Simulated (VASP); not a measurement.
# Sn (P-3m1) in VASP: single point with PBEsol

Aim: the single point of Sn with PBEsol.

Everything below comes from runs of VASP 6.6.1. Logs are shortened: lines on timing, memory, paths and dates and some standing lists are left out, and cuts for length are marked.

### Step 1. The cell of the first run

The structure is trigonal, space group P-3m1 (No. 164). Conventional cell: a = 3.336 Å, b = 3.336 Å, c = 10.492 Å, α = 90.00°, β = 90.00°, γ = 120.00°. Within 4.4 Å of Sn (site symmetry 3m) lie 9 Sn at 3.34 to 3.52 Å.

### Step 2. Single point, PBEsol

Contents of INCAR:

```
SYSTEM = Sn
PREC = Accurate
ENCUT = 500
EDIFF = 1E-6
ISMEAR = -1
SIGMA = 0.1
LREAL = .FALSE.
LASPH = .TRUE.
NELM = 120
ALGO = Normal
ISIF = 2
LWAVE = .FALSE.
LCHARG = .FALSE.
GGA = PS
NBANDS = 21
GGA_COMPAT = .FALSE.
```

Contents of KPOINTS:

```
Automatic mesh
0
G
  8 8 3
  0 0 0
```

Contents of POSCAR:

```
Sn
1.0
    3.3359115400      0.0000000000      0.0000000000
   -1.6679557700      2.8889841300      0.0000000000
    0.0000000000      0.0000000000     10.4920250000
Sn
2
Direct
    0.3333333333      0.6666666667      0.6402140000
    0.6666666667      0.3333333333      0.3597860000
```

Potentials or basis: VASP PAW PBE potentials, release 64 (Sn_d).

Started as:

```
cat potpaw_PBE.64/Sn_d/POTCAR > POTCAR
mpirun -np 1 vasp_std > vasp.out
```

OUTCAR:

```text
SYSTEM = Sn
   PREC = Accurate
   ENCUT = 500
   EDIFF = 1E-6
   ISMEAR = -1
   LREAL = .FALSE.
   LASPH = .TRUE.
   NELM = 120
   ISIF = 2
   GGA = PS

 ion  position               nearest neighbor table
   1  0.333  0.667  0.640-   2 3.52   2 3.52   2 3.52
   2  0.667  0.333  0.360-   1 3.52   1 3.52   1 3.52

  LATTYP: Found a hexagonal cell.
 ALAT       =     3.3359115400
 C/A-ratio  =     3.1451748268

  Lattice vectors:

 A1 = (   3.3359115400,   0.0000000000,   0.0000000000)
 A2 = (  -1.6679557700,   2.8889841300,   0.0000000000)
 A3 = (   0.0000000000,   0.0000000000,  10.4920250000)

Analysis of symmetry for initial positions (statically):
=====================================================================
 Subroutine PRICEL returns:
 Original cell was already a primitive cell.

 Routine SETGRP: Setting up the symmetry group for a
 hexagonal supercell.

 Subroutine GETGRP returns: Found 12 space group operations
 (whereof 12 operations were pure point group operations)
 out of a pool of 24 trial point group operations.

The static configuration has the point symmetry D_3d.

Analysis of symmetry for dynamics (positions and initial velocities):
=====================================================================
 Subroutine PRICEL returns:
 Original cell was already a primitive cell.

 Routine SETGRP: Setting up the symmetry group for a
 hexagonal supercell.

 Subroutine GETGRP returns: Found 12 space group operations
 (whereof 12 operations were pure point group operations)
 out of a pool of 24 trial point group operations.

The dynamic configuration has the point symmetry D_3d.

 Subroutine INISYM returns: Found 12 space group operations
 (whereof 12 operations are pure point group operations),
 and found     1 'primitive' translations

----------------------------------------------------------------------------------------

                                     Primitive cell

  volume of cell :     101.1158

  direct lattice vectors                    reciprocal lattice vectors
     3.335911540  0.000000000  0.000000000     0.299768141  0.173071217  0.000000000
    -1.667955770  2.888984130  0.000000000     0.000000000  0.346142435  0.000000000
     0.000000000  0.000000000 10.492025000     0.000000000  0.000000000  0.095310486

[... 74 lines left out ...]
   ISTART =      0    job   : 0-new  1-cont  2-samecut
   ICHARG =      2    charge: 1-file 2-atom 10-const
   ISPIN  =      1    spin polarized calculation?
   LNONCOLLINEAR =      F non collinear calculations
   LSORBIT =      F    spin-orbit coupling
   LASPH  =      T    aspherical Exc in radial PAW
   ENCUT  =  500.0 eV  36.75 Ry    6.06 a.u.   6.08  6.08 19.13*2*pi/ulx,y,z
   NELM   =    120;   NELMIN=  2; NELMDL= -5     # of ELM steps
   EDIFF  = 0.1E-05   stopping-criterion for ELM
   LREAL  =      F    real-space projection
   EDIFFG = 0.1E-04   stopping-criterion for IOM
   NSW    =      0    number of steps for IOM
   IBRION =     -1    ionic relax: 0-MD 1-quasi-New 2-CG
   NFREE  =      0    steps in history (QN), initial steepest desc. (CG)
   ISIF   =      2    stress and relaxation
   ISYM   =      2    0-nonsym 1-usesym 2-fastsym
   POTIM  = 0.5000    time-step for ionic-motion
   TEBEG  =    0.0;   TEEND  =   0.0 temperature during run
   PSTRESS=    0.0 pullay stress
   NELECT =      28.0000    total number of electrons
   NUPDOWN=      -1.0000    fix difference up-down
   EMIN   =  10.00;   EMAX   =-10.00  energy-range for DOS
   EFERMI =   0.00;   METHOD = LEGACY
   ISMEAR =    -1;   SIGMA  =   0.10  broadening in eV -4-tet -1-fermi 0-gaus
   EFERMI_NEDOS =   21; number of points for ismear=-14 and -15
   IALGO  =     38    algorithm
   IMIX   =      4    mixing-type and parameters
     AMIX     =   0.40;   BMIX     =  1.00
     AMIX_MAG =   1.60;   BMIX_MAG =  1.00
  volume/ion in A,a.u.               =      50.56       341.18
  Fermi-wavevector in a.u.,A,eV,Ry     =   1.067058  2.016446 15.491754  1.138612
  Thomas-Fermi vector in A             =   2.202662
   LORBIT       =      0    0 simple, 1 ext, 2 COOP (PROOUT), +10 PAW based schemes
   GGA     = PS    functional components
   LHFCALC =     F    Hartree Fock is set to
   AEXX    =    0.0000 exact exchange contribution
   IVDW    =     0    specifies the selected vdW correction
   LEPSILON=     F    determine dielectric tensor
   LRPA    =     F    only Hartree local field effects (RPA)
 non-spin polarized calculation
  energy-cutoff  :      500.00
  volume of cell :      101.12
 maximum number of plane-waves:      2592
   NGX = 13   NGY = 13   NGZ = 39

 number of electron      28.0000022 magnetization

 Free energy of the ion-electron system (eV)
  ---------------------------------------------------
  ext. energy  EPLUGINS =         0.00000000
  ---------------------------------------------------
  free energy    TOTEN  =        -7.95355062 eV

  energy without entropy =       -7.93037823  energy(sigma->0) =       -7.94196443

 E-fermi :   2.6150     XC(G=0):  -6.8420

 val. band max:        2.3629355145   @ k =   0.2500   0.2500   0.3333
 cond. band min:       2.7146397694   @ k =   0.3750   0.2500   0.3333
 fundamental gap:      0.3517042549
 Fermi energy:         2.6150425717

 k-point     1 :       0.0000    0.0000    0.0000
  band No.  band energies     occupation
      1     -18.9507      2.00000
      2     -18.9414      2.00000
      3     -18.9094      2.00000
      4     -18.9094      2.00000
      5     -18.9064      2.00000
      6     -18.9064      2.00000
[... 565 lines left out ...]
     20       9.0740      0.00000
     21      10.2700      0.00000

 [... further k-points ...]

------------------------ aborting loop because EDIFF is reached ----------------------------------------

  FORCE on cell =-STRESS in cart. coord.  units (eV):
  Direction    XX          YY          ZZ          XY          YZ          ZX
  --------------------------------------------------------------------------------------
  -------------------------------------------------------------------------------------
  Total       -1.5407349     -1.5407349     -2.3930007      0.0000000     -0.0000000      0.0000000
  in kB      -24.4129073    -24.4129072    -37.9170392      0.0000000     -0.0000000      0.0000000
  external PRESSURE =     -28.9142846 kB  Pullay stress =       0.0000000 kB

 VOLUME and BASIS-vectors are now :
 -----------------------------------------------------------------------------
  energy-cutoff  :      500.00
  volume of cell :      101.12
      direct lattice vectors                 reciprocal lattice vectors
     3.335911540  0.000000000  0.000000000     0.299768141  0.173071217  0.000000000
    -1.667955770  2.888984130  0.000000000     0.000000000  0.346142435  0.000000000
     0.000000000  0.000000000 10.492025000     0.000000000  0.000000000  0.095310486

 POSITION                                       TOTAL-FORCE (eV/Angst)
 -----------------------------------------------------------------------------------
     -0.00000      1.92599      6.71714         0.000000     -0.000000     -0.801679
      1.66796      0.96299      3.77488        -0.000000      0.000000      0.801679
 -----------------------------------------------------------------------------------
    total drift:                                0.000000     -0.000000     -0.000000

  FREE ENERGIE OF THE ION-ELECTRON SYSTEM (eV)
  ---------------------------------------------------
  free  energy   TOTEN  =        -7.9535506225 eV

  energy  without entropy=       -7.9303782323  energy(sigma->0) =       -7.94196443
```

OSZICAR:

```text
N       E                     dE             d eps       ncg     rms          rms(c)
DAV:   1     0.221492240675E+03    0.22149E+03   -0.14607E+04  1068   0.162E+03
DAV:   2     0.168211428126E+02   -0.20467E+03   -0.20048E+03  1055   0.401E+02
DAV:   3    -0.717129899556E+01   -0.23992E+02   -0.23771E+02  1270   0.137E+02
DAV:   4    -0.801841421849E+01   -0.84712E+00   -0.84654E+00  1173   0.283E+01
DAV:   5    -0.805232120724E+01   -0.33907E-01   -0.33906E-01  1497   0.546E+00    0.167E+00
DAV:   6    -0.798746022562E+01    0.64861E-01   -0.62024E-02  1206   0.260E+00    0.942E-01
DAV:   7    -0.795335058960E+01    0.34110E-01   -0.61910E-02  1140   0.217E+00    0.206E-01
DAV:   8    -0.795027461748E+01    0.30760E-02   -0.98988E-03  1283   0.108E+00    0.917E-02
DAV:   9    -0.795176709580E+01   -0.14925E-02   -0.40887E-03  1120   0.454E-01    0.629E-02
DAV:  10    -0.795289001548E+01   -0.11229E-02   -0.56502E-04  1110   0.212E-01    0.272E-02
DAV:  11    -0.795352930493E+01   -0.63929E-03   -0.32314E-04  1261   0.858E-02    0.847E-03
DAV:  12    -0.795354920655E+01   -0.19902E-04   -0.16587E-05  1140   0.341E-02    0.395E-03
DAV:  13    -0.795355057278E+01   -0.13662E-05   -0.22283E-06   995   0.161E-02    0.883E-04
DAV:  14    -0.795355062247E+01   -0.49693E-07   -0.35093E-07   860   0.445E-03
   1 F= -.79535506E+01 E0= -.79419644E+01  d E =-.231724E-01
```

Run time: 56 s. Hardware: 1 thread of Intel Xeon 8259CL, shared host; peak memory 0.21 GiB.

What came out:

* Free energy: -7.9536 eV
* Pressure: -2.9 GPa
* Largest force: 0.802 eV/Å
* Band gap on the k mesh: zero (bands 14 and 15 overlap by 2.48 eV)

Forces on the atoms (eV/Å):
```
Sn   0.000  0.000 -0.802
Sn   0.000  0.000  0.802
```

Caveat: the PAW data sets were made with another functional, which shifts forces and pressure a little; spin-orbit coupling is left out, which moves the levels of the heavy elements.

The gap in the log of VASP goes by the Fermi energy; the results here count the filled bands.